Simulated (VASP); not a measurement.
# Ga (C2/c) in VASP: notebook, part 3 of 3

VASP 6.6.1. The steps go on from the part before.

## (4) Single point, LDA (15.22 Å³/atom)

This run uses another cell than the first one, of 15.22 Å³/atom.

INCAR reads:

```
ALGO = Normal
EDIFF = 1E-7
ENCUT = 520
ISIF = 2
ISMEAR = -1
LASPH = True
LCHARG = True
LELF = True
LREAL = False
LVHAR = True
LWAVE = False
NBANDS = 20
NELM = 100
PREC = Accurate
SIGMA = 0.1
```

KPOINTS reads:

```
k-points
0
Gamma
  17 17 11
```

POSCAR reads:

```
Ga
1.0
   -2.8230868698      2.4797272914      1.2622259725
    2.4797272914     -2.8230868698      1.2622259725
    2.5303740204      2.5303740204     -1.8910896691
Ga
2
Direct
    0.9916734366      0.0083265634      0.0000000000
    0.7583265634      0.2416734366      0.5000000000
```

Potentials or basis: VASP PAW LDA potentials, release 64 (Ga_d).

Run with:

```sh
$ cat potpaw_LDA.64/Ga_d/POTCAR > POTCAR
$ mpirun -np 1 vasp_std > vasp.out
```

OUTCAR:

```text
EDIFF = 1E-7
   ENCUT = 520
   ISIF = 2
   ISMEAR = -1
   LASPH = True
   LREAL = False
   NELM = 100
   PREC = Accurate

 ion  position               nearest neighbor table
   1  0.992  0.008  0.000-   2 2.55   2 2.55   2 2.68   2 2.68   2 2.69   2 2.69
   2  0.758  0.242  0.500-   1 2.55   1 2.55   1 2.68   1 2.68   1 2.69   1 2.69

  Warning from LATTYP: Got some problem with cell dimensions!
  Tried to take original basis but could not verify dimensions!
  LATTYP: Found a base centered monoclinic cell.
 ALAT       =     2.5707293173
 B/A-ratio  =     2.9171922750
 C/A-ratio  =     1.2280908620
 COS(beta)  =    -0.0119551079

  Lattice vectors:

 A1 = (   2.8230868698,  -2.4797272914,  -1.2622259725)
 A2 = (  -2.4797272914,   2.8230868698,  -1.2622259725)
 A3 = (   2.1870144420,   2.1870144420,   0.6333622759)

Analysis of symmetry for initial positions (statically):
=====================================================================
 Subroutine PRICEL returns:
 Original cell was already a primitive cell.

 Routine SETGRP: Setting up the symmetry group for a
 base centered monoclinic supercell.

 Subroutine GETGRP returns: Found  4 space group operations
 (whereof  2 operations were pure point group operations)
 out of a pool of  4 trial point group operations.

The static configuration has the point symmetry C_2 .
 The point group associated with its full space group is C_2h.

Analysis of symmetry for dynamics (positions and initial velocities):
=====================================================================
 Subroutine PRICEL returns:
 Original cell was already a primitive cell.

 Routine SETGRP: Setting up the symmetry group for a
 base centered monoclinic supercell.

 Subroutine GETGRP returns: Found  4 space group operations
 (whereof  2 operations were pure point group operations)
 out of a pool of  4 trial point group operations.

The dynamic configuration has the point symmetry C_2 .
 The point group associated with its full space group is C_2h.

 Subroutine INISYM returns: Found  4 space group operations
 (whereof  2 operations are pure point group operations),
 and found     1 'primitive' translations

----------------------------------------------------------------------------------------

                                     Primitive cell

  volume of cell :      30.4301

  direct lattice vectors                    reciprocal lattice vectors
    -2.823086870  2.479727291  1.262225973     0.070483030  0.259062145  0.440948181
     2.479727291 -2.823086870  1.262225973     0.259062145  0.070483030  0.440948181
     2.530374020  2.530374020 -1.891089669     0.219958094  0.219958094  0.059834546

  length of vectors
     3.963846783  3.963846783  4.047444317     0.516252216  0.516252216  0.316770104

  position of ions in fractional coordinates (direct lattice)
     0.991673437  0.008326563  0.000000000
     0.758326563  0.241673437  0.500000000

  ion indices of the primitive-cell ions
   primitive index   ion index
                 1           1
                 2           2

----------------------------------------------------------------------------------------

 KPOINTS: k-points

Automatic generation of k-mesh.
 Grid dimensions read from file:
 generate k-points for:   17   17   11

 Generating k-lattice:

  Cartesian coordinates                     Fractional coordinates (reciprocal lattice)
     0.004146061  0.015238950  0.025938128     0.058823529  0.000000000 -0.000000000
     0.015238950  0.004146061  0.025938128     0.000000000  0.058823529 -0.000000000
     0.019996190  0.019996190  0.005439504    -0.000000000 -0.000000000  0.090909091

  Length of vectors
     0.030367777  0.030367777  0.028797282

  Shift w.r.t. Gamma in fractional coordinates (k-lattice)
     0.000000000  0.000000000  0.000000000

 Subroutine IBZKPT returns following result:
 ===========================================

 Found    846 irreducible k-points:

 Following reciprocal coordinates:
            Coordinates               Weight
  0.000000  0.000000  0.000000      1.000000
  0.058824  0.000000 -0.000000      4.000000
  0.117647  0.000000 -0.000000      4.000000
  0.176471  0.000000 -0.000000      4.000000
  0.235294  0.000000 -0.000000      4.000000
  0.294118 -0.000000  0.000000      4.000000
[... 16 lines left out ...]
 -0.176471  0.058824  0.000000      4.000000
 -0.117647  0.058824  0.000000      4.000000
 [... further k-points ...]
   k-points           NKPTS =    846   k-points in BZ     NKDIM =    846   number of bands    NBANDS=     20
   number of dos      NEDOS =    301   number of ions     NIONS =      2
   total plane-waves  NPLWV =  27000
   dimension x,y,z NGX =    30 NGY =   30 NGZ =   30
   dimension x,y,z NGXF=    60 NGYF=   60 NGZF=   60
   ions per type =               2
   NGX,Y,Z   is equivalent  to a cutoff of  12.58, 12.58, 12.32 a.u.
   NGXF,Y,Z  is equivalent  to a cutoff of  25.16, 25.16, 24.64 a.u.
 SYSTEM =  unknown system
   PREC   = accura    normal or accurate (medium, high low for compatibility)
   ISTART =      0    job   : 0-new  1-cont  2-samecut
   ICHARG =      2    charge: 1-file 2-atom 10-const
   ISPIN  =      1    spin polarized calculation?
   LNONCOLLINEAR =      F non collinear calculations
   LSORBIT =      F    spin-orbit coupling
   LASPH  =      T    aspherical Exc in radial PAW
   ENCUT  =  520.0 eV  38.22 Ry    6.18 a.u.   7.37  7.37  7.53*2*pi/ulx,y,z
   NELM   =    100;   NELMIN=  2; NELMDL= -5     # of ELM steps
   EDIFF  = 0.1E-06   stopping-criterion for ELM
   LREAL  =      F    real-space projection
   EDIFFG = 0.1E-05   stopping-criterion for IOM
   NSW    =      0    number of steps for IOM
   IBRION =     -1    ionic relax: 0-MD 1-quasi-New 2-CG
   NFREE  =      0    steps in history (QN), initial steepest desc. (CG)
   ISIF   =      2    stress and relaxation
   ISYM   =      2    0-nonsym 1-usesym 2-fastsym
   POTIM  = 0.5000    time-step for ionic-motion
   TEBEG  =    0.0;   TEEND  =   0.0 temperature during run
   PSTRESS=    0.0 pullay stress
   NELECT =      26.0000    total number of electrons
   NUPDOWN=      -1.0000    fix difference up-down
   EMIN   =  10.00;   EMAX   =-10.00  energy-range for DOS
   EFERMI =   0.00;   METHOD = LEGACY
   ISMEAR =    -1;   SIGMA  =   0.10  broadening in eV -4-tet -1-fermi 0-gaus
   EFERMI_NEDOS =   21; number of points for ismear=-14 and -15
   IALGO  =     38    algorithm
   IMIX   =      4    mixing-type and parameters
     AMIX     =   0.40;   BMIX     =  1.00
     AMIX_MAG =   1.60;   BMIX_MAG =  1.00
  volume/ion in A,a.u.               =      15.22       102.68
  Fermi-wavevector in a.u.,A,eV,Ry     =   1.553453  2.935600 32.833796  2.413216
  Thomas-Fermi vector in A             =   2.657682
   LORBIT       =      0    0 simple, 1 ext, 2 COOP (PROOUT), +10 PAW based schemes
   GGA     = CA    functional components
   LHFCALC =     F    Hartree Fock is set to
   AEXX    =    0.0000 exact exchange contribution
   IVDW    =     0    specifies the selected vdW correction
   LEPSILON=     F    determine dielectric tensor
   LRPA    =     F    only Hartree local field effects (RPA)
 non-spin polarized calculation
  energy-cutoff  :      520.00
  volume of cell :       30.43
 maximum number of plane-waves:       833
 NGX is ok and might be reduce to    30

 number of electron      25.9999996 magnetization

 Free energy of the ion-electron system (eV)
  ---------------------------------------------------
  ext. energy  EPLUGINS =         0.00000000
  ---------------------------------------------------
  free energy    TOTEN  =        -7.03076040 eV

  energy without entropy =       -7.01207547  energy(sigma->0) =       -7.02141793

 E-fermi :   7.5084     XC(G=0): -12.4210

 val. band max:        7.5019727737   @ k =  -0.4706   0.0588   0.0909
 cond. band min:       7.5085537960   @ k =  -0.4118   0.4706   0.1818
 fundamental gap:      0.0065810222
 Fermi energy:         7.5084487795

 k-point     1 :       0.0000    0.0000    0.0000
  band No.  band energies     occupation
      1      -8.1980      2.00000
      2      -8.1783      2.00000
      3      -8.1309      2.00000
      4      -8.1125      2.00000
      5      -7.6465      2.00000
      6      -7.6404      2.00000
[... 12 lines left out ...]
     19      19.9167      0.00000
[... 513 lines left out ...]
      4      -8.0575      2.00000
      5      -7.6926      2.00000
      6      -7.6527      2.00000
[... 12 lines left out ...]
     19      19.7510      0.00000
     20      23.0141      0.00000

 [... further k-points ...]

------------------------ aborting loop because EDIFF is reached ----------------------------------------

  FORCE on cell =-STRESS in cart. coord.  units (eV):
  Direction    XX          YY          ZZ          XY          YZ          ZX
  --------------------------------------------------------------------------------------
  -------------------------------------------------------------------------------------
  Total        2.2105068      2.2105068      2.7029248     -0.1439272     -0.0537171     -0.0537172
  in kB      116.3854992    116.3854992    142.3118178     -7.5779190     -2.8282635     -2.8282650
  external PRESSURE =     125.0276054 kB  Pullay stress =       0.0000000 kB

 VOLUME and BASIS-vectors are now :
 -----------------------------------------------------------------------------
  energy-cutoff  :      520.00
  volume of cell :       30.43
      direct lattice vectors                 reciprocal lattice vectors
    -2.823086870  2.479727291  1.262225973     0.070483030  0.259062145  0.440948181
     2.479727291 -2.823086870  1.262225973     0.259062145  0.070483030  0.440948181
     2.530374020  2.530374020 -1.891089669     0.219958094  0.219958094  0.059834546

 POSITION                                       TOTAL-FORCE (eV/Angst)
 -----------------------------------------------------------------------------------
     -2.77893      2.43557      1.26223        -0.024624      0.024624      0.000000
     -0.27635      2.46336      0.31668         0.024624     -0.024624     -0.000000
 -----------------------------------------------------------------------------------
    total drift:                                0.000000      0.000000     -0.000000

  FREE ENERGIE OF THE ION-ELECTRON SYSTEM (eV)
  ---------------------------------------------------
  free  energy   TOTEN  =        -7.0307604007 eV

  energy  without entropy=       -7.0120754683  energy(sigma->0) =       -7.02141793
```

stdout:

```text
POSCAR found type information on POSCAR Ga
 POSCAR found :  1 types and       2 ions
 scaLAPACK will be used
 LDA part: xc-table for (Slater(with rela. corr.)+CA(PZ))
 , standard interpolation
 POSCAR, INCAR and KPOINTS ok, starting setup
 FFT: planning ... GRIDC
 FFT: planning ... GRID_SOFT
 FFT: planning ... GRID
 WAVECAR not read
 entering main loop
```

Wall time 4.1 min (1 thread of Intel Xeon 6975P-C (Granite Rapids), shared host); peak memory 0.48 GiB.

What came out:

```
Free energy            : -7.0308 eV
Pressure               : 12.5 GPa
Largest force          : 0.035 eV/Å
Band gap on the k mesh : zero (bands 13 and 14 overlap by 9.17 eV)
```

Forces on the atoms (eV/Å):
```
Ga  -0.025  0.025  0.000
Ga   0.025 -0.025  0.000
```

Levels at points of the mesh, in eV from the Fermi level:
| k point | band 10 | band 11 | band 12 | band 13 | band 14 | band 15 | band 16 | band 17 |
| --- | --- | --- | --- | --- | --- | --- | --- | --- |
| (0.00, 0.00, 0.00) | -14.87 | -12.95 | -2.62 | -1.08 | 1.25 | 5.54 | 11.31 | 11.56 |

Caveat: the cell stands under pressure.

## (5) Overview

```csv
cell,k mesh,gap on the mesh (eV),pressure (GPa)
"a = 4.136, b = 4.136, c = 4.224 Å, angles 101.7, 101.7, 142.2°, 2 atoms",25 × 25 × 16,none,0.3
"a = 4.136, b = 4.136, c = 4.224 Å, angles 101.7, 101.7, 142.2°, 2 atoms",12 × 12 × 8,none,0.1
"a = 3.964, b = 3.964, c = 4.047 Å, angles 101.7, 101.7, 142.2°, 2 atoms",17 × 17 × 11,none,12.5
```

Alike in all rows: task single point; level LDA; potentials or basis VASP PAW LDA potentials, release 64 (Ga_d); no spin polarisation; cutoff (eV) 520; smearing fermi-dirac 0.1 eV.

Caveats: the cell stands under pressure (at least some runs).

Total energies depend on the potentials used, so only differences within one code and one set of settings carry meaning.
